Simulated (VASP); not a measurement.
# C (P6_3/mmc) in VASP: notebook, part 2 of 2

VASP 6.6.1. The steps go on from the part before.

## 3. Single point, PBE

This run uses another cell than the first one, of 5.65 Å³/atom.

File INCAR:

```
SYSTEM = C
PREC     = Accurate       ! precision mode
ENCUT    = 520            ! plane-wave cutoff, eV
EDIFF    = 1E-6           ! SCF threshold, eV
ISMEAR   = -1             ! smearing method
SIGMA    = 0.02           ! smearing width, eV
LREAL    = .False.        ! projectors in reciprocal space
LASPH    = .True.         ! aspherical terms in the spheres
NELM     = 80             ! most SCF steps
ALGO     = Normal         ! electronic algorithm
ISIF     = 2              ! what is computed and relaxed
LWAVE    = .False.        ! write WAVECAR
LCHARG   = .True.         ! write CHGCAR
GGA      = PE             ! functional
LELF     = .True.         ! ELF
LVHAR    = .True.       
NBANDS   = 26             ! bands
```

File KPOINTS:

```
regular mesh
0
Gamma
  12 12 4
  0 0 0
```

File POSCAR:

```
C
1.0
    2.5098430528      0.0000000000      0.0000000000
   -1.2549215264      2.1735878433      0.0000000000
    0.0000000000      0.0000000000      8.2802486716
C
8
Direct
    0.0000000000      0.0000000000      0.0008143108
    0.3333333333      0.6666666667      0.2492477432
    0.0000000000      0.0000000000      0.5008143108
    0.6666666667      0.3333333333      0.7492477432
    0.0000000000      0.0000000000      0.1866856892
    0.3333333333      0.6666666667      0.4382522568
    0.0000000000      0.0000000000      0.6866856892
    0.6666666667      0.3333333333      0.9382522568
```

Potentials or basis: VASP PAW PBE potentials, release 64 (C).

The run is started by

```sh
cat potpaw_PBE.64/C/POTCAR > POTCAR
mpirun -np 1 vasp_std > vasp.out
```

OUTCAR:

```text
SYSTEM = C
   PREC = Accurate
   ENCUT = 520
   EDIFF = 1E-6
   ISMEAR = -1
   LREAL = .False.
   LASPH = .True.
   NELM = 80
   ISIF = 2
   GGA = PE

 ion  position               nearest neighbor table
   1  0.000  0.000  0.001-   8 1.54   8 1.54   8 1.54   5 1.54
   2  0.333  0.667  0.249-   5 1.54   5 1.54   5 1.54   6 1.57
   3  0.000  0.000  0.501-   6 1.54   6 1.54   6 1.54   7 1.54
   4  0.667  0.333  0.749-   7 1.54   7 1.54   7 1.54   8 1.57
   5  0.000  0.000  0.187-   2 1.54   2 1.54   2 1.54   1 1.54
   6  0.333  0.667  0.438-   3 1.54   3 1.54   3 1.54   2 1.57
   7  0.000  0.000  0.687-   4 1.54   4 1.54   4 1.54   3 1.54
   8  0.667  0.333  0.938-   1 1.54   1 1.54   1 1.54   4 1.57

  LATTYP: Found a hexagonal cell.
 ALAT       =     2.5098430528
 C/A-ratio  =     3.2991101425

  Lattice vectors:

 A1 = (   2.5098430528,   0.0000000000,   0.0000000000)
 A2 = (  -1.2549215264,   2.1735878433,   0.0000000000)
 A3 = (   0.0000000000,   0.0000000000,   8.2802486716)

Analysis of symmetry for initial positions (statically):
[... 192 lines left out ...]
 Fermi energy:        10.3515785614

 k-point     1 :       0.0000    0.0000    0.0000
  band No.  band energies     occupation
      1     -11.7569      2.00000
      2     -10.1127      2.00000
      3     -10.0020      2.00000
      4      -6.0643      2.00000
      5      -3.6386      2.00000
      6       3.0493      2.00000
[... 685 lines left out ...]
     25      20.4583      0.00000
     26      22.1617      0.00000

 [... further k-points ...]

------------------------ aborting loop because EDIFF is reached ----------------------------------------

  FORCE on cell =-STRESS in cart. coord.  units (eV):
  Direction    XX          YY          ZZ          XY          YZ          ZX
  --------------------------------------------------------------------------------------
  -------------------------------------------------------------------------------------
  Total        1.4129740      1.4129740      1.2900150      0.0000000      0.0000000     -0.0000000
  in kB       50.1161381     50.1161381     45.7549610      0.0000000      0.0000000     -0.0000000
  external PRESSURE =      48.6624124 kB  Pullay stress =       0.0000000 kB

 VOLUME and BASIS-vectors are now :
 -----------------------------------------------------------------------------
  energy-cutoff  :      520.00
  volume of cell :       45.17
      direct lattice vectors                 reciprocal lattice vectors
     2.509843053  0.000000000  0.000000000     0.398431288  0.230034411  0.000000000
    -1.254921526  2.173587843  0.000000000     0.000000000  0.460068823  0.000000000
     0.000000000  0.000000000  8.280248672     0.000000000  0.000000000  0.120769320

 POSITION                                       TOTAL-FORCE (eV/Angst)
 -----------------------------------------------------------------------------------
      0.00000      0.00000      0.00674        -0.000000      0.000000     -0.011124
     -0.00000      1.44906      2.06383        -0.000000      0.000000      0.025046
      0.00000      0.00000      4.14687        -0.000000      0.000000     -0.011124
      1.25492      0.72453      6.20396         0.000000     -0.000000      0.025046
      0.00000      0.00000      1.54580        -0.000000      0.000000      0.011124
     -0.00000      1.44906      3.62884        -0.000000     -0.000000     -0.025046
      0.00000      0.00000      5.68593        -0.000000      0.000000      0.011124
      1.25492      0.72453      7.76896         0.000000     -0.000000     -0.025046
 -----------------------------------------------------------------------------------
    total drift:                               -0.000000      0.000000     -0.000000

  FREE ENERGIE OF THE ION-ELECTRON SYSTEM (eV)
  ---------------------------------------------------
  free  energy   TOTEN  =       -72.6618823039 eV

  energy  without entropy=      -72.6618823039  energy(sigma->0) =      -72.66188230
```

stdout:

```text
POSCAR found type information on POSCAR C
 POSCAR found :  1 types and       8 ions
 scaLAPACK will be used
 LDA part: xc-table for (Slater+PW92), standard interpolation
 POSCAR, INCAR and KPOINTS ok, starting setup
 FFT: planning ... GRIDC
 FFT: planning ... GRID_SOFT
 FFT: planning ... GRID
 WAVECAR not read
 entering main loop
```

Wall time 47 s (1 thread of Intel Xeon Platinum 8259CL at 2.50GHz (Skylake/Cascade Lake), shared host); peak memory 0.18 GiB.

What came out:

```
Free energy            : -72.6619 eV
Pressure               : 4.9 GPa
Largest force          : 0.025 eV/Å
Band gap on the k mesh : 4.56 eV (least direct gap 5.32 eV)
```

Forces on the atoms (eV/Å):
```
C    0.000  0.000 -0.011
C    0.000  0.000  0.025
C    0.000  0.000 -0.011
C    0.000  0.000  0.025
C    0.000  0.000  0.011
C    0.000  0.000 -0.025
C    0.000  0.000  0.011
C    0.000  0.000 -0.025
```

Caveat: the cell stands under pressure.

## 4. Single point, LDA

This run uses another cell than the first one, of 5.65 Å³/atom.

File INCAR:

```
SYSTEM = C
PREC = Accurate
ENCUT = 520
EDIFF = 1E-6
ISMEAR = 0
SIGMA = 0.01
LREAL = .False.
LASPH = .True.
NELM = 100
ALGO = Normal
ISIF = 2
LWAVE = .False.
LCHARG = .True.
LELF = .True.
LVHAR = .True.
NBANDS = 26
```

File KPOINTS:

```
Automatic mesh
0
Gamma
  12 12 4
  0 0 0
```

POSCAR is that of step 3.

Potentials or basis: VASP PAW LDA potentials, release 64 (C).

The run is started by

```sh
cat potpaw_LDA.64/C/POTCAR > POTCAR
mpirun -np 1 vasp_std > vasp.out
```

Run time: 42 s. Hardware: 1 thread of Intel Xeon Platinum 8259CL at 2.50GHz (Skylake/Cascade Lake), shared host; peak memory 0.17 GiB.

It converged, with:

| Quantity | Value |
| --- | --- |
| Free energy | -80.8841 eV |
| Pressure | -9.2 GPa |
| Largest force | 0.006 eV/Å |
| Band gap on the k mesh | 4.52 eV (least direct gap 5.27 eV) |

Forces in eV/Å, atoms in the order of the input:
```
C    0.000  0.000 -0.004
C    0.000  0.000  0.006
C    0.000  0.000 -0.004
C    0.000  0.000  0.006
C    0.000  0.000  0.004
C    0.000  0.000 -0.006
C    0.000  0.000  0.004
C    0.000  0.000 -0.006
```

Levels at points of the mesh, in eV from the valence-band top:
```
           k point  band 14  band 15  band 16  band 17  band 18  band 19
(0.00, 0.00, 0.00)    -0.22     0.00     0.00     5.27     5.27     5.43
(0.50, 0.00, 0.00)    -4.67    -3.69    -2.97     4.58     5.56     5.96
(0.00, 0.00, 0.50)    -0.65    -0.65    -0.65     6.04     6.04     6.04
(0.50, 0.00, 0.50)    -4.73    -3.67    -3.67     4.92     4.92     6.91
```

Caveat: the cell stands under tension.

## 5. Single point, PBEsol

This run uses another cell than the first one, of 5.62 Å³/atom.

File INCAR:

```
SYSTEM = C
ALGO     = Normal         ! electronic algorithm
EDIFF    = 1E-7           ! SCF threshold, eV
ENCUT    = 520            ! plane-wave cutoff, eV
GGA      = PS             ! functional
ISIF     = 2              ! what is computed and relaxed
ISMEAR   = -1             ! smearing method
LASPH    = .True.         ! aspherical terms in the spheres
LCHARG   = .False.        ! write CHGCAR
LREAL    = .False.        ! projectors in reciprocal space
LWAVE    = .False.        ! write WAVECAR
NBANDS   = 26             ! bands
NELM     = 80             ! most SCF steps
PREC     = Accurate       ! precision mode
SIGMA    = 0.02           ! smearing width, eV
```

File KPOINTS:

```
k-points
0
Gamma
  12 12 4
  0 0 0
```

File POSCAR:

```
C
1.0
    2.5053737401      0.0000000000      0.0000000000
   -1.2526868701      2.1697173049      0.0000000000
    0.0000000000      0.0000000000      8.2646229968
C
8
Direct
    0.0000000000      0.0000000000      0.0007994455
    0.3333333333      0.6666666667      0.2492930545
    0.0000000000      0.0000000000      0.5007994455
    0.6666666667      0.3333333333      0.7492930545
    0.0000000000      0.0000000000      0.1867005545
    0.3333333333      0.6666666667      0.4382069455
    0.0000000000      0.0000000000      0.6867005545
    0.6666666667      0.3333333333      0.9382069455
```

Potentials or basis: VASP PAW PBE potentials, release 64 (C).

The run is started by

```sh
cat potpaw_PBE.64/C/POTCAR > POTCAR
mpirun -np 1 vasp_std > vasp.out
```

OUTCAR:

```text
SYSTEM = C
   EDIFF = 1E-7
   ENCUT = 520
   GGA = PS
   ISIF = 2
   ISMEAR = -1
   LASPH = .True.
   LREAL = .False.
   NELM = 80
   PREC = Accurate

 ion  position               nearest neighbor table
   1  0.000  0.000  0.001-   8 1.54   8 1.54   8 1.54   5 1.54
   2  0.333  0.667  0.249-   5 1.54   5 1.54   5 1.54   6 1.56
   3  0.000  0.000  0.501-   6 1.54   6 1.54   6 1.54   7 1.54
   4  0.667  0.333  0.749-   7 1.54   7 1.54   7 1.54   8 1.56
   5  0.000  0.000  0.187-   2 1.54   2 1.54   2 1.54   1 1.54
   6  0.333  0.667  0.438-   3 1.54   3 1.54   3 1.54   2 1.56
   7  0.000  0.000  0.687-   4 1.54   4 1.54   4 1.54   3 1.54
   8  0.667  0.333  0.938-   1 1.54   1 1.54   1 1.54   4 1.56

  LATTYP: Found a hexagonal cell.
 ALAT       =     2.5053737401
 C/A-ratio  =     3.2987585303

  Lattice vectors:

 A1 = (   2.5053737401,   0.0000000000,   0.0000000000)
 A2 = (  -1.2526868701,   2.1697173049,   0.0000000000)
 A3 = (   0.0000000000,   0.0000000000,   8.2646229968)

Analysis of symmetry for initial positions (statically):
[... 192 lines left out ...]
 Fermi energy:        10.3795906308

 k-point     1 :       0.0000    0.0000    0.0000
  band No.  band energies     occupation
      1     -11.8160      2.00000
      2     -10.1573      2.00000
      3     -10.0523      2.00000
      4      -6.0354      2.00000
      5      -3.7377      2.00000
      6       3.0510      2.00000
[... 685 lines left out ...]
     25      20.5113      0.00000
     26      22.2183      0.00000

 [... further k-points ...]

------------------------ aborting loop because EDIFF is reached ----------------------------------------

  FORCE on cell =-STRESS in cart. coord.  units (eV):
  Direction    XX          YY          ZZ          XY          YZ          ZX
  --------------------------------------------------------------------------------------
  -------------------------------------------------------------------------------------
  Total        0.3124475      0.3124475      0.2934737     -0.0000000      0.0000000      0.0000000
  in kB       11.1426627     11.1426627     10.4660091     -0.0000000      0.0000000      0.0000000
  external PRESSURE =      10.9171115 kB  Pullay stress =       0.0000000 kB

 VOLUME and BASIS-vectors are now :
 -----------------------------------------------------------------------------
  energy-cutoff  :      520.00
  volume of cell :       44.93
      direct lattice vectors                 reciprocal lattice vectors
     2.505373740  0.000000000  0.000000000     0.399142046  0.230444768  0.000000000
    -1.252686870  2.169717305  0.000000000     0.000000000  0.460889535  0.000000000
     0.000000000  0.000000000  8.264622997     0.000000000  0.000000000  0.120997655

 POSITION                                       TOTAL-FORCE (eV/Angst)
 -----------------------------------------------------------------------------------
      0.00000      0.00000      0.00661         0.000000      0.000000     -0.000632
     -0.00000      1.44648      2.06031         0.000000     -0.000000      0.005504
      0.00000      0.00000      4.13892         0.000000      0.000000     -0.000632
      1.25269      0.72324      6.19262        -0.000000     -0.000000      0.005504
      0.00000      0.00000      1.54301         0.000000      0.000000      0.000632
     -0.00000      1.44648      3.62162         0.000000     -0.000000     -0.005504
      0.00000      0.00000      5.67532         0.000000      0.000000      0.000632
      1.25269      0.72324      7.75393        -0.000000      0.000000     -0.005504
 -----------------------------------------------------------------------------------
    total drift:                               -0.000000      0.000000      0.000000

  FREE ENERGIE OF THE ION-ELECTRON SYSTEM (eV)
  ---------------------------------------------------
  free  energy   TOTEN  =       -76.9312542119 eV

  energy  without entropy=      -76.9312542119  energy(sigma->0) =      -76.93125421
```

Wall time 49 s (1 thread of Intel Xeon Platinum 8259CL at 2.50GHz (Skylake/Cascade Lake), shared host); peak memory 0.18 GiB.

Results:

```
Free energy            : -76.9313 eV
Pressure               : 1.1 GPa
Largest force          : 0.006 eV/Å
Band gap on the k mesh : 4.43 eV (least direct gap 5.27 eV)
```

Forces on the atoms (eV/Å):
```
C    0.000  0.000 -0.001
C    0.000  0.000  0.006
C    0.000  0.000 -0.001
C    0.000  0.000  0.006
C    0.000  0.000  0.001
C    0.000  0.000 -0.006
C    0.000  0.000  0.001
C    0.000  0.000 -0.006
```

Caveat: the PAW data sets were made with another functional, which shifts forces and pressure a little.

## 6. Single point, PBE

This run uses another cell than the first one, of 5.70 Å³/atom.

File INCAR:

```
ALGO = Normal ; EDIFF = 1E-6
ENCUT = 520 ; GGA = PE
ISIF = 2 ; ISMEAR = -1
LASPH = T ; LCHARG = F
LREAL = F ; LWAVE = F
NBANDS = 26 ; NELM = 100
PREC = Accurate ; SIGMA = 0.02
```

File KPOINTS:

```
k-points
0
Gamma
  12 12 4
```

File POSCAR:

```
C
1.0
    2.5179974807      0.0000000000      0.0000000000
   -1.2589987404      2.1806497850      0.0000000000
    0.0000000000      0.0000000000      8.3044643019
C
8
Direct
    0.0000000000      0.0000000000      0.0007812096
    0.3333333333      0.6666666667      0.2492781312
    0.0000000000      0.0000000000      0.5007812096
    0.6666666667      0.3333333333      0.7492781312
    0.0000000000      0.0000000000      0.1867187904
    0.3333333333      0.6666666667      0.4382218688
    0.0000000000      0.0000000000      0.6867187904
    0.6666666667      0.3333333333      0.9382218688
```

Potentials or basis: VASP PAW PBE potentials, release 64 (C).

The run is started by

```sh
cat potpaw_PBE.64/C/POTCAR > POTCAR
mpirun -np 1 vasp_std > vasp.out
```

Wall time 46 s (1 thread of Intel Xeon Platinum 8259CL at 2.50GHz (Skylake/Cascade Lake), shared host); peak memory 0.18 GiB.

Results (log left out):

```yaml
Free_energy: -72.6699 eV
Pressure: 0.7 GPa
Largest_force: 0.004 eV/Å
Band_gap_on_the_k_mesh: 4.53 eV (least direct gap 5.29 eV)
```

Forces on the atoms (eV/Å):
```
C    0.000  0.000  0.000
C    0.000  0.000  0.004
C    0.000  0.000  0.000
C    0.000  0.000  0.004
C    0.000  0.000  0.000
C    0.000  0.000 -0.004
C    0.000  0.000  0.000
C    0.000  0.000 -0.004
```

Levels at points of the mesh, in eV from the valence-band top:
```
           k point  band 14  band 15  band 16  band 17  band 18  band 19
(0.00, 0.00, 0.00)    -0.22     0.00     0.00     5.29     5.29     5.46
(0.50, 0.00, 0.00)    -4.65    -3.66    -2.95     4.60     5.57     5.98
(0.00, 0.00, 0.50)    -0.65    -0.65    -0.65     6.06     6.06     6.06
(0.50, 0.00, 0.50)    -4.71    -3.64    -3.64     4.94     4.94     6.98
```

A k mesh can miss the band edges.

## 7. Summary

```tsv
level	potentials or basis	cell	smearing	gap on the mesh (eV)	pressure (GPa)	largest force (eV/Å)
LDA	VASP PAW LDA potentials, release 64 (C)	a = 2.490, b = 2.490, c = 8.215 Å, angles 90.0, 90.0, 120.0°, 8 atoms	fermi-dirac 0.02 eV	4.58	1.6	-
PBE	VASP PAW PBE potentials, release 64 (C)	a = 2.510, b = 2.510, c = 8.280 Å, angles 90.0, 90.0, 120.0°, 8 atoms	fermi-dirac 0.02 eV	4.56	4.9	0.03
LDA	VASP PAW LDA potentials, release 64 (C)	a = 2.510, b = 2.510, c = 8.280 Å, angles 90.0, 90.0, 120.0°, 8 atoms	gaussian 0.01 eV	4.52	-9.2	0.01
PBEsol	VASP PAW PBE potentials, release 64 (C)	a = 2.505, b = 2.505, c = 8.265 Å, angles 90.0, 90.0, 120.0°, 8 atoms	fermi-dirac 0.02 eV	4.43	1.1	0.01
PBE	VASP PAW PBE potentials, release 64 (C)	a = 2.518, b = 2.518, c = 8.304 Å, angles 90.0, 90.0, 120.0°, 8 atoms	fermi-dirac 0.02 eV	4.53	0.7	-
```

Alike in all rows: task single point; no spin polarisation; k mesh 12 × 12 × 4; cutoff (eV) 520.

Caveats: the cell stands under pressure (at least some runs); the cell stands under tension (at least some runs); the PAW data sets were made with another functional, which shifts forces and pressure a little (at least some runs).

Total energies depend on the potentials used, so only differences within one code and one set of settings carry meaning.
